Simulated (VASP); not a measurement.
Write the native input for VASP 6.6.1 that does the following.

| Property | Result |
| --- | --- |
| Task | electric field gradients |
| Functional | PBE |
| Potentials or basis | VASP PAW PBE potentials, release 64 (Ga_d) |
| Cutoff | 520 eV |
| k mesh | 16 × 16 × 16 |
| Occupations | fermi-dirac, width 0.03 eV |
| Spin | no spin polarisation |
| Dipole correction | no |
| Further INCAR settings | ALGO = Normal; EDIFF = 1e-08; NBANDS = 12 |

The structure of Ga lies in POSCAR:

```
Ga
1.0
   -1.4180400000      1.4180400000      2.2290000000
    1.4180400000     -1.4180400000      2.2290000000
    1.4180400000      1.4180400000     -2.2290000000
Ga
1
Direct
    0.0000000000      0.0000000000      0.0000000000
```

This cell differs from its parent crystal: x and y stretched by +1 %, z held.

The input as run:

INCAR

```
ALGO = Normal ; EDIFF = 1E-8
ENCUT = 520 ; GGA = PE
ISIF = 2 ; ISMEAR = -1
LASPH = True ; LCHARG = False
LEFG = True ; LREAL = False
LWAVE = False ; NBANDS = 12
NELM = 60 ; PREC = Accurate
SIGMA = 0.03
```

KPOINTS

```
k-points
0
Gamma
  16 16 16
```

Potentials or basis: VASP PAW PBE potentials, release 64 (Ga_d).

Run with:

```console
$ cat potpaw_PBE.64/Ga_d/POTCAR > POTCAR
$ mpirun -np 1 vasp_std > vasp.out
```

It gave:

| Property | Result |
| --- | --- |
| Pressure | 3.2 GPa |
| Band gap on the k mesh | zero (an odd number of electrons rules out a gap without spin polarisation) |
| Largest electric field gradient by atom | Ga +17.7 V/Å² |

Caveat: the cell differs from its parent crystal (x and y stretched by +1 %, z held); the cell stands under pressure; without QUAD_EFG the Cq values of the log hold for a quadrupole moment of 1 mb, not for the nuclei.

Run time: 20 s on 1 thread of Intel(R) Xeon(R) 6975P-C (Granite Rapids), with other jobs on the host, peak memory 0.19 GiB.
